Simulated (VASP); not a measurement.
A run of VASP 6.6.1 is set up as follows.

The input INCAR:

```
SYSTEM = Se
PREC     = Accurate       ! precision mode
ENCUT    = 600            ! plane-wave cutoff, eV
EDIFF    = 1E-7           ! SCF threshold, eV
ISMEAR   = 0              ! smearing method
SIGMA    = 0.02           ! smearing width, eV
LREAL    = .False.        ! projectors in reciprocal space
LASPH    = .True.         ! aspherical terms in the spheres
NELM     = 100            ! most SCF steps
ALGO     = Normal         ! electronic algorithm
ISIF     = 3              ! what is computed and relaxed
LWAVE    = .False.        ! write WAVECAR
LCHARG   = .False.        ! write CHGCAR
GGA      = PE             ! functional
IBRION   = 2              ! ionic algorithm
NSW      = 80             ! ionic steps
EDIFFG   = -0.01          ! ionic threshold
```

The input KPOINTS:

```
regular mesh
0
Gamma
  9 9 8
  0 0 0
```

The input POSCAR:

```
Se
1.0
    4.3662000000      0.0000000000      0.0000000000
   -2.1831000000      3.7812401180      0.0000000000
    0.0000000000      0.0000000000      4.9536000000
Se
3
Direct
    0.2254000000      0.0000000000      0.3333333333
    0.0000000000      0.2254000000      0.6666666667
    0.7746000000      0.7746000000      0.0000000000
```

Potentials or basis: VASP PAW PBE potentials, release 64 (Se).

Command:

```sh
$ cat potpaw_PBE.64/Se/POTCAR > POTCAR
$ mpirun -np 1 vasp_std > vasp.out
```

**Question.** What does it give for the band gap on the k mesh?

**Answer.** 1.02 eV (least direct gap 1.23 eV).

**Question.** Estimate the relaxed volume.

**Answer.** 29.75 Å³/atom.

**Question.** What does it give for the space group after relaxing (to 0.1 Å)?

**Answer.** P3_121 (No. 152).

Final structure:
```yaml
crystal:
  lattice:
    - [4.51909, 0.00000, 0.00000]
    - [-2.25954, 3.91365, 0.00000]
    - [0.00000, 0.00000, 5.04604]
  atoms:
    - { symbol: Se, position: [0.21927, 0.00000, 0.33333] }
    - { symbol: Se, position: [0.00000, 0.21927, 0.66667] }
    - { symbol: Se, position: [0.78073, 0.78073, 0.00000] }
```

A k mesh can miss the band edges. PBE usually gives volumes a little too large and moduli too small.

Time and hardware: the PBE cell relaxation behind this (3 atoms in its input) needed 7.1 min of wall time on one MPI rank of Intel Xeon Platinum 8488C (Sapphire Rapids). The host was shared, so the time is rough.
